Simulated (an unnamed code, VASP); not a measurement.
**Two plane-wave programs on MgF2**

File POSCAR:

```
MgF2
1.0
    0.0000000000      2.4613375095      2.4613375095
    2.4098955555      0.0000000000      2.4613375095
    2.4098955555      2.4613375095      0.0000000000
Mg F
1 2
Direct
    0.0000000000      0.0000000000      0.0000000000
    0.2500000000      0.2500000000      0.2500000000
    0.7500000000      0.7500000000      0.7500000000
```

File INCAR.step1:

```
PREC = Accurate
ENCUT = 520
EDIFF = 1E-5
ISMEAR = 0
SIGMA = 0.01
LREAL = F
LASPH = T
NELM = 100
ALGO = Normal
ISIF = 2
LWAVE = T
LCHARG = F
NBANDS = 15
GGA = PE
```

File INCAR.step2:

```
PREC = Accurate
ENCUT = 520
EDIFF = 1E-6
ISMEAR = 0
SIGMA = 0.01
LREAL = F
LASPH = T
NELM = 100
ALGO = Normal
ISIF = 2
LWAVE = F
LCHARG = F
GGA = PE
LHFCALC = T
HFSCREEN = 0.2079
PRECFOCK = Normal
NBANDS = 15
ISTART = 1
```

The input KPOINTS:

```
regular mesh
0
Gamma
  6 6 6
```

Input for the unnamed code:

```yaml
crystal:
  lattice:
    - [0.0, 2.4613375095, 2.4613375095]
    - [2.4098955555, 0.0, 2.4613375095]
    - [2.4098955555, 2.4613375095, 0.0]
  atoms:
    - { symbol: Mg, position: [0.0, 0.0, 0.0] }
    - { symbol: F, position: [0.25, 0.25, 0.25] }
    - { symbol: F, position: [0.75, 0.75, 0.75] }
kpoints:
  mp_grid: { grid: [6, 6, 6] }
  band_path:
    path:
      - [0.0, 0.0, 0.0]
      - [0.5, 0.0, 0.5]
      - [0.625, 0.25, 0.625]
      - [0.375, 0.375, 0.75]
      - [0.5, 0.5, 0.5]
      - [0.5, 0.25, 0.75]
      - [0.0, 0.5, 0.5]
    npoints: 1
hamiltonian:
  xc: hse06
scf:
  occupations: { method: fixed }
  n_extra_bands: 4
output:
  forces: true
  stress: true
  eigenvalues: true
```

Change from the starting cell: uniaxial_x strain -2.1%.

Alike in both runs: task single point; functional HSE06; k mesh 6 × 6 × 6; no spin polarisation.

|  | VASP | unnamed code |
| --- | --- | --- |
| version | VASP 6.6.1 | unnamed code |
| potentials or method | VASP PAW PBE potentials, release 64 (Mg, F) | plane waves, PAW |
| plane-wave cutoff (eV) | 520 | 420 |
| occupations | gaussian, width 0.01 eV | fixed |
| valence electrons in the cell | 16 | 24 |

```tsv
	VASP	unnamed code	unnamed code less VASP
gap on the k mesh at the Fermi level (eV)	8.67	8.74	+0.075
pressure (GPa)	3.0	3.5	+0.52
traceless stress, the component that is largest in VASP (GPa)	3.99	3.98	-0.010
```

VASP's potentials hold 16 valence electrons a cell and the unnamed code's 24, so a difference there can come from the potentials and not from the codes. The unnamed code's warnings: stress exchange threshold loose, stress scf threshold loose.

Cost of the runs:

|  | unnamed code | VASP |
| --- | --- | --- |
| wall time | 34 s | not given |
| run on | 4 threads | 1 core |
| processor | not recorded | Intel Xeon Platinum 8259CL (Skylake/Cascade Lake) |
| launch command | `dft run input.yaml --threads 4 --pin off --max-ram 3686MiB --backend cpu --events-out ev --progress --plain --runs-dir out` | `mpirun -np 1 vasp_std > vasp.out` |

Each time is that of a single run on a host shared with other jobs, which can slow it. A time includes anything else that the run computed. The unnamed code was a development build.
